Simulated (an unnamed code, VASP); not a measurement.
C in VASP and in the unnamed code

```
CELL_PARAMETERS angstrom
0.00000 1.72672 1.79205
1.72672 0.00000 1.79205
1.72672 1.72672 0.00000
ATOMIC_POSITIONS crystal
C 0.00000 0.00000 0.00000
C 0.25000 0.25000 0.25000
```

Change from the starting cell: epitaxial_xy strain -3.0%.

Alike in both runs: task single point; functional HSE06; k mesh 8 × 8 × 8; no spin polarisation.

```csv
,VASP,unnamed code
version,VASP 6.6.1,unnamed code
potentials or method,"VASP PAW PBE potentials, release 64 (C)","plane waves, PAW"
plane-wave cutoff (eV),520,420
occupations,"gaussian, width 0.01 eV",fixed
valence electrons in the cell,8,8
```

```csv
,VASP,unnamed code,unnamed code less VASP
gap on the k mesh at the Fermi level (eV),4.91,4.92,+0.010
pressure (GPa),22.3,21.1,-1.17
"traceless stress, the component that is largest in VASP (GPa)",-26.82,-26.87,-0.052
```

The unnamed code's warnings: stress exchange threshold loose, stress scf threshold loose.

Time and hardware:

- unnamed code: 22 s of wall time on 1 NVIDIA H100 GPU, with 2 threads of an AMD EPYC 7R13 (Zen 3).

Each time is that of a single run on a shared host, so it is rough. A run may also have computed things that aren't shown. The unnamed code was a development build.
